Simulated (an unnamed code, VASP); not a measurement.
Two plane-wave programs on GaSb

```
Ga Sb
1.0
     4.34917    0.00000    0.00000
    -2.17458    3.76649    0.00000
     0.00000    0.00000   18.91029
Ga Sb
2 2
Cartesian
  0.0000 2.5110 5.2051
  0.0000 3.7665 9.4103
  2.1746 1.2555 4.5000
  2.1746 2.5110 8.7051
```

Alike in both runs: task single point; functional PBE; dispersion D3(BJ); k mesh 6 × 6 × 1; occupations gaussian, width 0.05 eV; no spin polarisation.

|  | VASP | unnamed code |
| --- | --- | --- |
| version | VASP 6.6.1 | unnamed code |
| potentials or method | VASP PAW PBE potentials, release 64 (Ga_d, Sb), cutoff 400 eV | scalar-relativistic, plane waves, PAW |
| valence electrons in the cell | 36 | 56 |

```csv
,VASP,unnamed code,unnamed code less VASP
gap on the k mesh at the Fermi level (eV),0.43,0.44,+0.009
least direct gap on the mesh (eV),0.56,0.58,+0.016
rms of the force components (eV/Å),0.086,0.079,-0.0071
```

VASP's potentials hold 36 valence electrons a cell and the unnamed code's 56, so a difference there can come from the potentials and not from the codes.

Neither program's run includes spin-orbit coupling.

How long it took:

|  | VASP | unnamed code |
| --- | --- | --- |
| wall time | not given | 13 s |
| run on | 1 core | 1 thread |
| processor | Intel Xeon Platinum 8259CL (Skylake/Cascade Lake) | Arm Neoverse V2 |
| launch command | `mpirun -np 1 vasp_std > vasp.out` | `dft run input.yaml --threads 1 --pin off --max-ram 3072MiB --backend cpu --events-out ev --progress --plain --runs-dir out` |

Each run was timed once on a shared host, so it is rough. A time includes anything else that the run computed. The unnamed code was a development build. These times show the scale of the cost.
